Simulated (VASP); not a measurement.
# SiSnGe in VASP: a series of runs

The runs below take SiSnGe through single point, with PBE+D3(BJ).

Program: VASP 6.6.1. These are calculated values, not measurements. Logs are shortened: lines on timing, memory, paths and dates and some standing lists are left out, and cuts for length are marked.

### Step 1. The cell of the first run

The cell holds a slab with vacuum, 3 atoms: a = 4.338 Å, b = 4.338 Å, c = 16.277 Å, α = 90.00°, β = 90.00°, γ = 120.00°.

### Step 2. Single point, PBE+D3(BJ), collinear spin

The input, INCAR:

```
PREC = Accurate
ENCUT = 410
EDIFF = 1E-6
ISMEAR = 0
SIGMA = 0.05
LREAL = False
LASPH = True
NELM = 200
ALGO = Normal
ISIF = 2
LWAVE = False
LCHARG = False
ISPIN = 2
MAGMOM = 0 0 2
LORBIT = 11
LDIPOL = True
IDIPOL = 3
DIPOL = 0.5 0.5 0.305
GGA = PE
IVDW = 12
NBANDS = 27
GGA_COMPAT = False
NELMDL = -8
```

The input, KPOINTS:

```
regular mesh
0
Gamma
  6 6 1
```

The input, POSCAR:

```
SiSnGe
1.0
    4.3384063333      0.0000000000      0.0000000000
   -2.1692031666      3.7571700966      0.0000000000
    0.0000000000      0.0000000000     16.2770937216
Ge Sn Si
1 1 1
Direct
    0.3333333333      0.6666666667      0.2934856679
    0.6666666667      0.3333333333      0.2457441155
    1.0000000000      0.8888888889      0.3745105093
```

Potentials or basis: VASP PAW PBE potentials, release 64 (Ge_d, Sn_d, Si).

The run is started by

```
cat potpaw_PBE.64/Ge_d/POTCAR potpaw_PBE.64/Sn_d/POTCAR potpaw_PBE.64/Si/POTCAR > POTCAR
mpirun -np 1 vasp_std > vasp.out
```

OUTCAR:

```text
PREC = Accurate
   ENCUT = 410
   EDIFF = 1E-6
   ISMEAR = 0
   LREAL = False
   LASPH = True
   NELM = 200
   ISIF = 2
   ISPIN = 2
   LORBIT = 11
   GGA = PE
   IVDW = 12
   NELMDL = -8
 IVDW          = 12

 ion  position               nearest neighbor table
   1  0.333  0.667  0.293-   3 2.48   2 2.62   2 2.62   2 2.62   3 2.87
   2  0.667  0.333  0.246-   1 2.62   1 2.62   1 2.62   3 2.97   3 3.30
   3  0.000  0.889  0.375-   1 2.48   1 2.87   2 2.97   2 3.30

  LATTYP: Found a hexagonal cell.
 ALAT       =     4.3384063333
 C/A-ratio  =     3.7518601235

  Lattice vectors:

 A1 = (   4.3384063333,   0.0000000000,   0.0000000000)
 A2 = (  -2.1692031666,   3.7571700966,   0.0000000000)
 A3 = (   0.0000000000,   0.0000000000,  16.2770937216)

Analysis of symmetry for initial positions (statically):
=====================================================================
 Subroutine PRICEL returns:
 Original cell was already a primitive cell.

 Routine SETGRP: Setting up the symmetry group for a
 hexagonal supercell.

 Subroutine GETGRP returns: Found  1 space group operations
 (whereof  1 operations were pure point group operations)
 out of a pool of 24 trial point group operations.

The static configuration has the point symmetry C_1 .

Analysis of symmetry for dynamics (positions and initial velocities):
=====================================================================
 Subroutine PRICEL returns:
 Original cell was already a primitive cell.

 Routine SETGRP: Setting up the symmetry group for a
 hexagonal supercell.

 Subroutine GETGRP returns: Found  1 space group operations
 (whereof  1 operations were pure point group operations)
 out of a pool of 24 trial point group operations.

The dynamic configuration has the point symmetry C_1 .

Analysis of structural, dynamic, and magnetic symmetry:
=====================================================================
 Subroutine PRICEL returns:
 Original cell was already a primitive cell.

 Routine SETGRP: Setting up the symmetry group for a
 hexagonal supercell.

 Subroutine GETGRP returns: Found  1 space group operations
 (whereof  1 operations were pure point group operations)
 out of a pool of 24 trial point group operations.

The overall configuration has the point symmetry C_1 .

 Subroutine INISYM returns: Found  1 space group operations
 (whereof  1 operations are pure point group operations),
[... 123 lines left out ...]
   LRPA    =     F    only Hartree local field effects (RPA)
 spin polarized calculation
 Gauss-broadening in eV      SIGMA  =   0.05
  energy-cutoff  :      410.00
  volume of cell :      265.32
 maximum number of plane-waves:      5031
 NGX is ok and might be reduce to    30
   NGX = 15   NGY = 15   NGZ = 53

 dipolmoment           0.000000      0.000000     -0.004651 electrons x Angstroem

 number of electron      31.9999979 magnetization      -0.0003080

 number of electron      31.9999979 magnetization       0.0000740

 dipolmoment           0.000000      0.000000      0.048323 electrons x Angstroem

 Free energy of the ion-electron system (eV)
  ---------------------------------------------------
  ext. energy  EPLUGINS =         0.00000000
  ---------------------------------------------------
  free energy    TOTEN  =       -11.24913784 eV

  energy without entropy =      -11.24913430  energy(sigma->0) =      -11.24913607

 E-fermi :  -1.4580     XC(G=0):  -3.5144

 val. band max:       -1.5880858502   @ k =  -0.3333   0.1667   0.0000
 cond. band min:      -1.3340553314   @ k =   0.5000   0.5000   0.0000
 fundamental gap:      0.2540305189
 Fermi energy:        -1.4580075500

 spin component 1

 k-point     1 :       0.0000    0.0000    0.0000
  band No.  band energies     occupation
      1     -26.1998      1.00000
      2     -26.1849      1.00000
      3     -26.1535      1.00000
      4     -26.1344      1.00000
      5     -26.1242      1.00000
      6     -23.0512      1.00000
[... 589 lines left out ...]
     26       6.0182      0.00000
     27       6.1227      0.00000
 Fermi energy:        -1.4580075500

 spin component 2

 k-point     1 :       0.0000    0.0000    0.0000
  band No.  band energies     occupation
      1     -26.1998      1.00000
      2     -26.1849      1.00000
      3     -26.1535      1.00000
      4     -26.1344      1.00000
      5     -26.1242      1.00000
      6     -23.0512      1.00000
[... 589 lines left out ...]
     26       6.0261      0.00000
     27       6.1345      0.00000

------------------------ aborting loop because EDIFF is reached ----------------------------------------

 vacuum level on the upper side and lower side of the slab       (xc-potential included)         0.257        -0.260

 Edisp (eV)   -0.58589

 E8    (eV) :    -0.2789

  FORCE on cell =-STRESS in cart. coord.  units (eV):
  Direction    XX          YY          ZZ          XY          YZ          ZX
  --------------------------------------------------------------------------------------
  -------------------------------------------------------------------------------------
  Total       0.75918     1.57254     0.82647     0.25909     0.29433     0.25176
  in kB       4.58442     9.49606     4.99082     1.56459     1.77734     1.52032
  external pressure =        6.36 kB  Pullay stress =        0.00 kB

 VOLUME and BASIS-vectors are now :
 -----------------------------------------------------------------------------
  energy-cutoff  :      410.00
  volume of cell :      265.32
      direct lattice vectors                 reciprocal lattice vectors
     4.338406333  0.000000000  0.000000000     0.230499387  0.133078883  0.000000000
    -2.169203167  3.757170097  0.000000000     0.000000000  0.266157766  0.000000000
     0.000000000  0.000000000 16.277093722     0.000000000  0.000000000  0.061436029

 POSITION                                       TOTAL-FORCE (eV/Angst)
 -----------------------------------------------------------------------------------
     -0.00000      2.50478      4.77709         0.423831     -0.137283      1.147693
      2.16920      1.25239      4.00000        -0.387039     -0.053947     -1.150899
     -1.92818      3.33971      6.09594        -0.036791      0.191230      0.003206
 -----------------------------------------------------------------------------------
    total drift:                               -0.000036      0.000028     -0.001046

  FREE ENERGIE OF THE ION-ELECTRON SYSTEM (eV)
  ---------------------------------------------------
  free  energy   TOTEN  =       -11.8350276783 eV

  energy  without entropy=      -11.8350241390  energy(sigma->0) =      -11.83502591

 vacuum level on the upper side and lower side of the slab         3.145         2.608

 total charge

# of ion       s       p       d       tot
------------------------------------------
    1        1.179   1.165  10.030  12.374
    2        1.276   1.031   9.996  12.302
    3        0.921   0.621   0.000   1.541
--------------------------------------------------
tot          3.376   2.817  20.026  26.218

 magnetization (x)

# of ion       s       p       d       tot
------------------------------------------
    1       -0.000  -0.000  -0.000  -0.000
    2        0.000  -0.000   0.000  -0.000
    3       -0.000   0.000   0.000   0.000
--------------------------------------------------
tot         -0.000  -0.000   0.000  -0.000
```

stdout:

```text
POSCAR found type information on POSCAR GeSnSi
 POSCAR found :  3 types and       3 ions
 scaLAPACK will be used
 LDA part: xc-table for (Slater+PW92), standard interpolation
 POSCAR, INCAR and KPOINTS ok, starting setup
 FFT: planning ... GRIDC
 FFT: planning ... GRID_SOFT
 FFT: planning ... GRID
 WAVECAR not read
 entering main loop
```

Wall time 4.2 min (1 thread of Oxide Virtual Turin-like, shared host); peak memory 0.43 GiB.

Results:

| Property | Result |
| --- | --- |
| Free energy | -11.8350 eV |
| Largest force | 1.231 eV/Å |
| Band gap on the k mesh | 0.25 eV (least direct gap 0.67 eV) |
| Net moment | 0.00 μB per cell |
| Valence electrons inside the program's atomic spheres | Ge 12.37; Sn 12.30; Si 1.54 |
| Dispersion energy per atom | -0.195 eV |

Forces in eV/Å, atoms in the order of the input:
```
Ge   0.424 -0.137  1.148
Sn  -0.387 -0.054 -1.151
Si  -0.037  0.191  0.003
```

Caveat: spin-orbit coupling is left out, which moves the levels of the heavy elements.

### Step 3. Single point, PBE+D3(BJ), collinear spin

The input, INCAR:

```
SYSTEM = SiSnGe
ALGO = Normal ; DIPOL = 0.5 0.5 0.318
EDIFF = 1E-6 ; ENCUT = 410
GGA = PE ; GGA_COMPAT = .False.
IDIPOL = 3 ; ISIF = 2
ISMEAR = 0 ; ISPIN = 2
IVDW = 12 ; LASPH = .True.
LCHARG = .False. ; LDIPOL = .True.
LORBIT = 11 ; LREAL = .False.
LWAVE = .False. ; MAGMOM = 0 0 2
NBANDS = 27 ; NELM = 200
NELMDL = -8 ; PREC = Accurate
SIGMA = 0.05
```

The input, KPOINTS:

```
k-points
0
Gamma
  6 6 1
  0 0 0
```

Edit POSCAR of step 2 so:

```diff
@@ -10,2 +10,2 @@
     0.6666666667      0.3333333333      0.2457441155
-    1.0000000000      0.8888888889      0.3745105093
+    0.5555555556      1.5555555556      0.4135952978
```

Potentials or basis: VASP PAW PBE potentials, release 64 (Ge_d, Sn_d, Si).

The run is started by

```
cat potpaw_PBE.64/Ge_d/POTCAR potpaw_PBE.64/Sn_d/POTCAR potpaw_PBE.64/Si/POTCAR > POTCAR
mpirun -np 1 vasp_std > vasp.out
```

OUTCAR:

```text
SYSTEM = SiSnGe
   EDIFF = 1E-6
   ENCUT = 410
   GGA = PE
   ISIF = 2
   ISMEAR = 0
   ISPIN = 2
   IVDW = 12
   LASPH = .True.
   LORBIT = 11
   LREAL = .False.
   NELM = 200
   NELMDL = -8
   PREC = Accurate
 IVDW          = 12

 ion  position               nearest neighbor table
   1  0.333  0.667  0.293-   3 2.33   2 2.62   2 2.62   2 2.62
   2  0.667  0.333  0.246-   1 2.62   1 2.62   1 2.62   3 3.02
   3  0.556  0.556  0.414-   1 2.33   2 3.02

  LATTYP: Found a hexagonal cell.
 ALAT       =     4.3384063333
 C/A-ratio  =     3.7518601235

  Lattice vectors:

 A1 = (   4.3384063333,   0.0000000000,   0.0000000000)
 A2 = (  -2.1692031666,   3.7571700966,   0.0000000000)
 A3 = (   0.0000000000,   0.0000000000,  16.2770937216)

Analysis of symmetry for initial positions (statically):
=====================================================================
 Subroutine PRICEL returns:
 Original cell was already a primitive cell.

 Routine SETGRP: Setting up the symmetry group for a
 hexagonal supercell.

 Subroutine GETGRP returns: Found  1 space group operations
 (whereof  1 operations were pure point group operations)
 out of a pool of 24 trial point group operations.

The static configuration has the point symmetry C_1 .

Analysis of symmetry for dynamics (positions and initial velocities):
=====================================================================
 Subroutine PRICEL returns:
 Original cell was already a primitive cell.

 Routine SETGRP: Setting up the symmetry group for a
 hexagonal supercell.

 Subroutine GETGRP returns: Found  1 space group operations
 (whereof  1 operations were pure point group operations)
 out of a pool of 24 trial point group operations.

The dynamic configuration has the point symmetry C_1 .

Analysis of structural, dynamic, and magnetic symmetry:
=====================================================================
 Subroutine PRICEL returns:
[... 158 lines left out ...]

 E-fermi :  -1.5569     XC(G=0):  -3.6811

 val. band max:       -1.5596597477   @ k =   0.1667   0.0000   0.0000
 cond. band min:      -1.5399675558   @ k =   0.0000   0.1667   0.0000
 fundamental gap:      0.0196921919
 Fermi energy:        -1.5568572124

 spin component 1

 k-point     1 :       0.0000    0.0000    0.0000
  band No.  band energies     occupation
      1     -26.0717      1.00000
      2     -26.0531      1.00000
      3     -26.0212      1.00000
      4     -26.0008      1.00000
      5     -25.9912      1.00000
      6     -22.9200      1.00000
[... 589 lines left out ...]
     26       5.7106      0.00000
     27       5.9457      0.00000
 Fermi energy:        -1.5568572124

 spin component 2

 k-point     1 :       0.0000    0.0000    0.0000
  band No.  band energies     occupation
      1     -26.0714      1.00000
      2     -26.0525      1.00000
      3     -26.0205      1.00000
      4     -25.9993      1.00000
      5     -25.9901      1.00000
      6     -22.9183      1.00000
[... 589 lines left out ...]
     26       5.7243      0.00000
     27       5.9587      0.00000

------------------------ aborting loop because EDIFF is reached ----------------------------------------

 vacuum level on the upper side and lower side of the slab       (xc-potential included)         0.211        -0.211

 Edisp (eV)   -0.56740

 E8    (eV) :    -0.2694

  FORCE on cell =-STRESS in cart. coord.  units (eV):
  Direction    XX          YY          ZZ          XY          YZ          ZX
  --------------------------------------------------------------------------------------
  -------------------------------------------------------------------------------------
  Total       1.08777     0.35478     0.36052    -0.49299    -0.24429     0.50008
  in kB       6.56871     2.14243     2.17708    -2.97704    -1.47520     3.01982
  external pressure =        3.63 kB  Pullay stress =        0.00 kB

 VOLUME and BASIS-vectors are now :
 -----------------------------------------------------------------------------
  energy-cutoff  :      410.00
  volume of cell :      265.32
      direct lattice vectors                 reciprocal lattice vectors
     4.338406333  0.000000000  0.000000000     0.230499387  0.133078883  0.000000000
    -2.169203167  3.757170097  0.000000000     0.000000000  0.266157766  0.000000000
     0.000000000  0.000000000 16.277093722     0.000000000  0.000000000  0.061436029

 POSITION                                       TOTAL-FORCE (eV/Angst)
 -----------------------------------------------------------------------------------
     -0.00000      2.50478      4.77709        -0.437289      0.138687      0.547459
      2.16920      1.25239      4.00000         0.130139     -0.009868     -0.550214
      1.20511      2.08732      6.73213         0.307150     -0.128819      0.002755
 -----------------------------------------------------------------------------------
    total drift:                                0.000080     -0.000071     -0.000735

  FREE ENERGIE OF THE ION-ELECTRON SYSTEM (eV)
  ---------------------------------------------------
  free  energy   TOTEN  =       -11.4888454623 eV

  energy  without entropy=      -11.4852683463  energy(sigma->0) =      -11.48705690

 vacuum level on the upper side and lower side of the slab         3.157         2.663

 total charge

# of ion       s       p       d       tot
------------------------------------------
    1        1.168   1.228  10.019  12.415
    2        1.231   1.097   9.980  12.309
    3        0.925   0.616   0.000   1.541
--------------------------------------------------
tot          3.324   2.942  19.999  26.264

 magnetization (x)

# of ion       s       p       d       tot
------------------------------------------
    1        0.001   0.001   0.002   0.003
    2        0.001   0.010   0.001   0.011
    3        0.001   0.016   0.000   0.016
--------------------------------------------------
tot          0.002   0.027   0.002   0.031
```

Run time: 5.1 min. Hardware: 1 thread of Oxide Virtual Turin-like, shared host; peak memory 0.44 GiB.

What came out:

- Free energy: -11.4888 eV
- Largest force: 0.714 eV/Å
- Net moment: 0.08 μB per cell
- Valence electrons inside the program's atomic spheres: Ge 12.41; Sn 12.31; Si 1.54
- Dispersion energy per atom: -0.189 eV

Forces on the atoms (eV/Å):
```
Ge  -0.437  0.139  0.547
Sn   0.130 -0.010 -0.550
Si   0.307 -0.129  0.003
```

Caveat: spin-orbit coupling is left out, which moves the levels of the heavy elements.

(Part 1 of 2 ends here.)

The gap in the log of VASP goes by the Fermi energy; the results here count the filled bands.